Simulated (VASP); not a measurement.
Crystal: CaF2.

```
CELL_PARAMETERS angstrom
3.82311 0.00000 0.00000
0.00000 3.82311 0.00000
0.00000 0.00000 3.08218
ATOMIC_POSITIONS crystal
Ca 0.00000 0.00000 0.50000
F 0.50000 0.00000 0.00000
F 0.00000 0.50000 0.00000
```

Base run:

| Property | Result |
| --- | --- |
| Program | VASP 6.6.1 |
| Functional | PBEsol |
| Potentials or basis | VASP PAW PBE potentials, release 64 (Ca_sv, F) |
| Cutoff | 600 eV |
| k mesh | 7 × 7 × 9 |
| Occupations | fermi-dirac, width 0.05 eV |
| Spin | no spin polarisation |

Its results: band gap on the k mesh 5.08 eV, indirect (least direct gap 5.59 eV); pressure -7.1 GPa.

Q: The run is repeated on the same cell with these changes: functional from PBEsol to LDA; potentials or basis from VASP PAW PBE potentials, release 64 (Ca_sv, F) to VASP PAW LDA potentials, release 64 (Ca_sv, F). What comes out?

A: Band gap on the k mesh 4.93 eV, indirect (least direct gap 5.45 eV); pressure -11.0 GPa.

Caveats: the PAW data sets were made with another functional, which shifts forces and pressure a little (some runs).

A k mesh can miss the band edges.

Wall-clock times with 3 atoms in the input: LDA single point, 23 s; PBEsol single point, 26 s. They ran on one MPI rank of AMD EPYC 9R45 (Zen 5). Launch command: `mpirun -np 1 vasp_std > vasp.out`. The times give a sense of scale, and aren't a controlled comparison. The hosts were shared with other jobs.
